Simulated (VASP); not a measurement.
# GaN in VASP: single point with PBE+D3(BJ)

Aim: the single point of GaN with PBE+D3(BJ).

All numbers are computed with VASP 6.6.1; they aren't measurements. Logs are shortened: lines on timing, memory, paths and dates and some standing lists are left out, and cuts for length are marked.

## Step 1: The cell of the first run

The cell holds a slab with vacuum, 4 atoms: a = 3.207 Å, b = 3.207 Å, c = 17.500 Å, α = 90.00°, β = 90.00°, γ = 120.00°.

## Step 2: Single point, PBE+D3(BJ)

File INCAR:

```
ALGO     = Normal         # electronic algorithm
DIPOL    = 0.5 0.5 0.374
EDIFF    = 1E-6           # SCF threshold, eV
ENCUT    = 520            # plane-wave cutoff, eV
GGA      = PE             # functional
GGA_COMPAT= F            
IDIPOL   = 3            
ISIF     = 2              # what is computed and relaxed
ISMEAR   = 0              # smearing method
IVDW     = 12             # dispersion correction
LASPH    = T              # aspherical terms in the spheres
LCHARG   = F              # write CHGCAR
LDIPOL   = T            
LREAL    = F              # projectors in reciprocal space
LWAVE    = F              # write WAVECAR
NBANDS   = 26             # bands
NELM     = 120            # most SCF steps
NELMDL   = -8           
PREC     = Accurate       # precision mode
SIGMA    = 0.05           # smearing width, eV
```

File KPOINTS:

```
k-points
0
Gamma
  9 9 1
```

File POSCAR:

```
GaN
1.0
    3.2065728721      0.0000000000      0.0000000000
   -1.6032864360      2.7769735663      0.0000000000
    0.0000000000      0.0000000000     17.5000000000
Ga N
2 2
Direct
    0.3333333333      0.6666666667      0.2571428571
    0.3333333333      0.6666666667      0.4914285714
    0.6666666667      0.3333333333      0.2571428571
    0.6666666667      0.3333333333      0.4914285714
```

Potentials or basis: VASP PAW PBE potentials, release 64 (Ga_d, N).

Command:

```console
$ cat potpaw_PBE.64/Ga_d/POTCAR potpaw_PBE.64/N/POTCAR > POTCAR
$ mpirun -np 1 vasp_std > vasp.out
```

OUTCAR:

```text
EDIFF = 1E-6
   ENCUT = 520
   GGA = PE
   ISIF = 2
   ISMEAR = 0
   IVDW = 12
   LASPH = T
   LREAL = F
   NELM = 120
   NELMDL = -8
   PREC = Accurate
 IVDW          = 12

 ion  position               nearest neighbor table
   1  0.333  0.667  0.257-   3 1.85   3 1.85   3 1.85
   2  0.333  0.667  0.491-   4 1.85   4 1.85   4 1.85
   3  0.667  0.333  0.257-   1 1.85   1 1.85   1 1.85
   4  0.667  0.333  0.491-   2 1.85   2 1.85   2 1.85

  LATTYP: Found a hexagonal cell.
 ALAT       =     3.2065728721
 C/A-ratio  =     5.4575400897

  Lattice vectors:

 A1 = (   3.2065728721,   0.0000000000,   0.0000000000)
 A2 = (  -1.6032864360,   2.7769735663,   0.0000000000)
 A3 = (   0.0000000000,   0.0000000000,  17.5000000000)

Analysis of symmetry for initial positions (statically):
=====================================================================
 Subroutine PRICEL returns:
 Original cell was already a primitive cell.

 Routine SETGRP: Setting up the symmetry group for a
 hexagonal supercell.

 Subroutine GETGRP returns: Found 12 space group operations
 (whereof  6 operations were pure point group operations)
 out of a pool of 24 trial point group operations.

The static configuration has the point symmetry C_3v.
 The point group associated with its full space group is D_3h.

Analysis of symmetry for dynamics (positions and initial velocities):
=====================================================================
 Subroutine PRICEL returns:
 Original cell was already a primitive cell.

 Routine SETGRP: Setting up the symmetry group for a
 hexagonal supercell.

 Subroutine GETGRP returns: Found 12 space group operations
 (whereof  6 operations were pure point group operations)
 out of a pool of 24 trial point group operations.

The dynamic configuration has the point symmetry C_3v.
 The point group associated with its full space group is D_3h.

 Subroutine INISYM returns: Found 12 space group operations
 (whereof  6 operations are pure point group operations),
 and found     1 'primitive' translations

----------------------------------------------------------------------------------------

                                     Primitive cell

  volume of cell :     155.8299

  direct lattice vectors                    reciprocal lattice vectors
     3.206572872  0.000000000  0.000000000     0.311859434  0.180052128  0.000000000
    -1.603286436  2.776973566  0.000000000     0.000000000  0.360104256  0.000000000
     0.000000000  0.000000000 17.500000000     0.000000000  0.000000000  0.057142857

  length of vectors
     3.206572872  3.206572872 17.500000000     0.360104256  0.360104256  0.057142857

  position of ions in fractional coordinates (direct lattice)
     0.333333333  0.666666667  0.257142857
     0.333333333  0.666666667  0.491428571
     0.666666667  0.333333333  0.257142857
     0.666666667  0.333333333  0.491428571

  ion indices of the primitive-cell ions
   primitive index   ion index
                 1           1
                 2           2
                 3           3
                 4           4

----------------------------------------------------------------------------------------

 KPOINTS: k-points

Automatic generation of k-mesh.
 Grid dimensions read from file:
 generate k-points for:    9    9    1

 Generating k-lattice:

  Cartesian coordinates                     Fractional coordinates (reciprocal lattice)
     0.034651048  0.020005792  0.000000000     0.111111111 -0.000000000  0.000000000
     0.000000000  0.040011584  0.000000000     0.000000000  0.111111111  0.000000000
     0.000000000  0.000000000  0.057142857     0.000000000  0.000000000  1.000000000

  Length of vectors
     0.040011584  0.040011584  0.057142857

  Shift w.r.t. Gamma in fractional coordinates (k-lattice)
     0.000000000  0.000000000  0.000000000

 Subroutine IBZKPT returns following result:
 ===========================================

 Found     12 irreducible k-points:

 Following reciprocal coordinates:
            Coordinates               Weight
  0.000000  0.000000  0.000000      1.000000
  0.111111  0.000000  0.000000      6.000000
  0.222222  0.000000  0.000000      6.000000
  0.333333  0.000000  0.000000      6.000000
  0.444444  0.000000  0.000000      6.000000
  0.111111  0.111111  0.000000      6.000000
  0.222222  0.111111  0.000000     12.000000
  0.333333  0.111111  0.000000     12.000000
  0.444444  0.111111  0.000000      6.000000
  0.222222  0.222222  0.000000      6.000000
  0.333333  0.222222  0.000000     12.000000
  0.333333  0.333333  0.000000      2.000000
   k-points           NKPTS =     12   k-points in BZ     NKDIM =     12   number of bands    NBANDS=     26
   number of dos      NEDOS =    301   number of ions     NIONS =      4
   total plane-waves  NPLWV =  80640
   dimension x,y,z NGX =    24 NGY =   24 NGZ =  140
   dimension x,y,z NGXF=    48 NGYF=   48 NGZF=  280
   ions per type =               2   2
   NGX,Y,Z   is equivalent  to a cutoff of  12.44, 12.44, 13.30 a.u.
   NGXF,Y,Z  is equivalent  to a cutoff of  24.89, 24.89, 26.60 a.u.
 SYSTEM =  unknown system
   PREC   = accura    normal or accurate (medium, high low for compatibility)
   ISTART =      0    job   : 0-new  1-cont  2-samecut
   ICHARG =      2    charge: 1-file 2-atom 10-const
   ISPIN  =      1    spin polarized calculation?
   LNONCOLLINEAR =      F non collinear calculations
   LSORBIT =      F    spin-orbit coupling
   LASPH  =      T    aspherical Exc in radial PAW
   ENCUT  =  520.0 eV  38.22 Ry    6.18 a.u.   5.96  5.96 32.54*2*pi/ulx,y,z
   NELM   =    120;   NELMIN=  2; NELMDL= -8     # of ELM steps
   EDIFF  = 0.1E-05   stopping-criterion for ELM
   LREAL  =      F    real-space projection
[... 7 lines left out ...]
   TEBEG  =    0.0;   TEEND  =   0.0 temperature during run
   PSTRESS=    0.0 pullay stress
   NELECT =      36.0000    total number of electrons
   NUPDOWN=      -1.0000    fix difference up-down
   EMIN   =  10.00;   EMAX   =-10.00  energy-range for DOS
   EFERMI =   0.00;   METHOD = LEGACY
   ISMEAR =     0;   SIGMA  =   0.05  broadening in eV -4-tet -1-fermi 0-gaus
   EFERMI_NEDOS =   21; number of points for ismear=-14 and -15
   IALGO  =     38    algorithm
   IMIX   =      4    mixing-type and parameters
     AMIX     =   0.40;   BMIX     =  1.00
     AMIX_MAG =   1.60;   BMIX_MAG =  1.00
  volume/ion in A,a.u.               =      38.96       262.90
  Fermi-wavevector in a.u.,A,eV,Ry     =   1.004520  1.898268 13.729107  1.009061
  Thomas-Fermi vector in A             =   2.137141
   LORBIT       =      0    0 simple, 1 ext, 2 COOP (PROOUT), +10 PAW based schemes
   GGA     = PE    functional components
   LHFCALC =     F    Hartree Fock is set to
   AEXX    =    0.0000 exact exchange contribution
   IVDW    =    12    specifies the selected vdW correction
   LEPSILON=     F    determine dielectric tensor
   LRPA    =     F    only Hartree local field effects (RPA)
 non-spin polarized calculation
 Gauss-broadening in eV      SIGMA  =   0.05
  energy-cutoff  :      520.00
  volume of cell :      155.83
 maximum number of plane-waves:      4254
 NGX is ok and might be reduce to    24
   NGX = 11   NGY = 11   NGZ = 65

 dipolmoment           0.000000      0.000000      0.000056 electrons x Angstroem

 number of electron      35.9999985 magnetization

 dipolmoment           0.000000      0.000000     -0.000005 electrons x Angstroem

 Free energy of the ion-electron system (eV)
  ---------------------------------------------------
  ext. energy  EPLUGINS =         0.00000000
  ---------------------------------------------------
  free energy    TOTEN  =       -22.89600458 eV

  energy without entropy =      -22.89600458  energy(sigma->0) =      -22.89600458

 E-fermi :  -1.9326     XC(G=0):  -4.5547

 val. band max:       -2.1758125078   @ k =   0.3333   0.3333   0.0000
 cond. band min:      -0.4366073706   @ k =   0.0000   0.0000   0.0000
 fundamental gap:      1.7392051372
 Fermi energy:        -1.9325648055

 k-point     1 :       0.0000    0.0000    0.0000
  band No.  band energies     occupation
      1     -17.5898      2.00000
      2     -17.5731      2.00000
      3     -15.6575      2.00000
      4     -15.6575      2.00000
      5     -15.6572      2.00000
      6     -15.6572      2.00000
[... 18 lines left out ...]
     25       5.3145      0.00000
     26       7.3515      0.00000

 k-point     2 :       0.1111    0.0000    0.0000
  band No.  band energies     occupation
      1     -17.4970      2.00000
      2     -17.4815      2.00000
      3     -15.6638      2.00000
      4     -15.6629      2.00000
      5     -15.6230      2.00000
      6     -15.6227      2.00000
[... 18 lines left out ...]
     25       5.3825      0.00000
     26       7.5116      0.00000

 k-point     3 :       0.2222    0.0000    0.0000
  band No.  band energies     occupation
      1     -17.2756      2.00000
      2     -17.2630      2.00000
      3     -15.6616      2.00000
      4     -15.6593      2.00000
      5     -15.5335      2.00000
      6     -15.5332      2.00000
[... 18 lines left out ...]
     25       5.4903      0.00000
     26       6.8100      0.00000

 k-point     4 :       0.3333    0.0000    0.0000
  band No.  band energies     occupation
      1     -17.0637      2.00000
      2     -17.0543      2.00000
      3     -15.6276      2.00000
      4     -15.6234      2.00000
      5     -15.5088      2.00000
      6     -15.5052      2.00000
[... 18 lines left out ...]
     25       5.7570      0.00000
     26       7.0474      0.00000
[... 148 lines left out ...]
      1     -16.9715      2.00000
      2     -16.9629      2.00000
      3     -15.6508      2.00000
      4     -15.6468      2.00000
      5     -15.5131      2.00000
      6     -15.5095      2.00000
[... 18 lines left out ...]
     25       6.0765      0.00000
     26       6.9058      0.00000

 k-point    11 :       0.3333    0.2222    0.0000
  band No.  band energies     occupation
      1     -16.8871      2.00000
      2     -16.8794      2.00000
      3     -15.6338      2.00000
      4     -15.6289      2.00000
      5     -15.5243      2.00000
      6     -15.5206      2.00000
[... 18 lines left out ...]
     25       6.6610      0.00000
     26       7.6000      0.00000

 k-point    12 :       0.3333    0.3333    0.0000
  band No.  band energies     occupation
      1     -16.8532      2.00000
      2     -16.8456      2.00000
      3     -15.6393      2.00000
      4     -15.6342      2.00000
      5     -15.5206      2.00000
      6     -15.5171      2.00000
[... 18 lines left out ...]
     25       6.9483      0.00000
     26       7.7635      0.00000

------------------------ aborting loop because EDIFF is reached ----------------------------------------

 vacuum level on the upper side and lower side of the slab       (xc-potential included)        -0.179        -0.183

 Edisp (eV)   -0.47277

 E8    (eV) :    -0.1957

  FORCE on cell =-STRESS in cart. coord.  units (eV):
  Direction    XX          YY          ZZ          XY          YZ          ZX
  --------------------------------------------------------------------------------------
  -------------------------------------------------------------------------------------
  Total      -0.26557    -0.26557    -0.13190    -0.00000    -0.00000     0.00000
  in kB      -2.73049    -2.73049    -1.35616    -0.00000    -0.00000     0.00000
  external pressure =       -2.27 kB  Pullay stress =        0.00 kB

 VOLUME and BASIS-vectors are now :
 -----------------------------------------------------------------------------
  energy-cutoff  :      520.00
  volume of cell :      155.83
      direct lattice vectors                 reciprocal lattice vectors
     3.206572872  0.000000000  0.000000000     0.311859434  0.180052128  0.000000000
    -1.603286436  2.776973566  0.000000000     0.000000000  0.360104256  0.000000000
     0.000000000  0.000000000 17.500000000     0.000000000  0.000000000  0.057142857

 POSITION                                       TOTAL-FORCE (eV/Angst)
 -----------------------------------------------------------------------------------
     -0.00000      1.85132      4.50000         0.000000      0.000000      0.041716
     -0.00000      1.85132      8.60000         0.000000      0.000000     -0.041716
      1.60329      0.92566      4.50000        -0.000000     -0.000000     -0.017073
      1.60329      0.92566      8.60000        -0.000000     -0.000000      0.017073
 -----------------------------------------------------------------------------------
    total drift:                                0.000012     -0.000007     -0.000198

  FREE ENERGIE OF THE ION-ELECTRON SYSTEM (eV)
  ---------------------------------------------------
  free  energy   TOTEN  =       -23.3687700763 eV

  energy  without entropy=      -23.3687700763  energy(sigma->0) =      -23.36877008

 vacuum level on the upper side and lower side of the slab         2.902         2.899
```

Wall time 2.6 min (1 thread of Intel Xeon 8259CL, shared host); peak memory 0.27 GiB.

Results:

| Quantity | Value |
| --- | --- |
| Free energy | -23.3688 eV |
| Largest force | 0.042 eV/Å |
| Band gap on the k mesh | 1.74 eV (least direct gap 2.15 eV) |
| Dispersion energy per atom | -0.118 eV |

Forces on the atoms (eV/Å):
```
Ga   0.000  0.000  0.042
Ga   0.000  0.000 -0.042
N    0.000  0.000 -0.017
N    0.000  0.000  0.017
```
